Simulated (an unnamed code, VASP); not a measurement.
**Two plane-wave programs on Ga4Sb3As**

```
Ga Sb As
1.0
     4.31457    0.00000    0.00000
     0.00000    4.31457    0.00000
     0.00000    0.00000   12.19343
Ga Sb As
4 3 1
Cartesian
  2.1573 0.0000 7.6730
  0.0000 2.1573 10.8204
  2.1573 0.0000 1.3730
  0.0000 2.1573 4.5205
  2.1573 2.1573 2.9485
  0.0000 0.0000 6.0967
  2.1573 2.1573 9.2450
  0.0000 0.0000 0.0000
```

Alike in both runs: task single point; functional PBE; k mesh 6 × 6 × 2; occupations gaussian, width 0.2 eV; no spin polarisation.

```csv
,VASP,unnamed code
version,VASP 6.6.1,unnamed code
potentials or method,"VASP PAW PBE potentials, release 64 (Ga_d, Sb, As)","scalar-relativistic, plane waves, PAW"
plane-wave cutoff (eV),520,420
valence electrons in the cell,72,112
```

```tsv
	VASP	unnamed code	unnamed code less VASP
gap on the k mesh at the Fermi level (eV)	none	none	-
pressure (GPa)	0.2	0.1	-0.09
traceless stress, the component that is largest in VASP (GPa)	-0.10	-0.10	+0.002
rms of the force components (eV/Å)	0.004	0.005	+0.0009
```

Atom by atom the forces differ by 0.001 eV/Å (rms over components). A gap of «none» marks a metal or a gap that the smearing closes. With one functional, cell and mesh, what is left measures potentials, basis and numerics. VASP's potentials hold 72 valence electrons a cell and the unnamed code's 112, so a difference there can come from the potentials and not from the codes.

Spin-orbit coupling is off throughout.

Run times:

|  | VASP | unnamed code |
| --- | --- | --- |
| wall time | not given | 5.8 s |
| run on | 1 core | 4 threads |
| processor | Intel Xeon 6975P-C (Granite Rapids) | Arm Neoverse V2 |
| launch command | `mpirun -np 1 vasp_std > vasp.out` | `dft run input.yaml --threads 4 --pin off --max-ram 8192MiB --backend cpu --events-out ev --progress --plain --runs-dir out` |

Each time is that of a single run on a host shared with other jobs, which can slow it. A time includes anything else that the run computed. The unnamed code was a development build. These times show the scale of the cost.
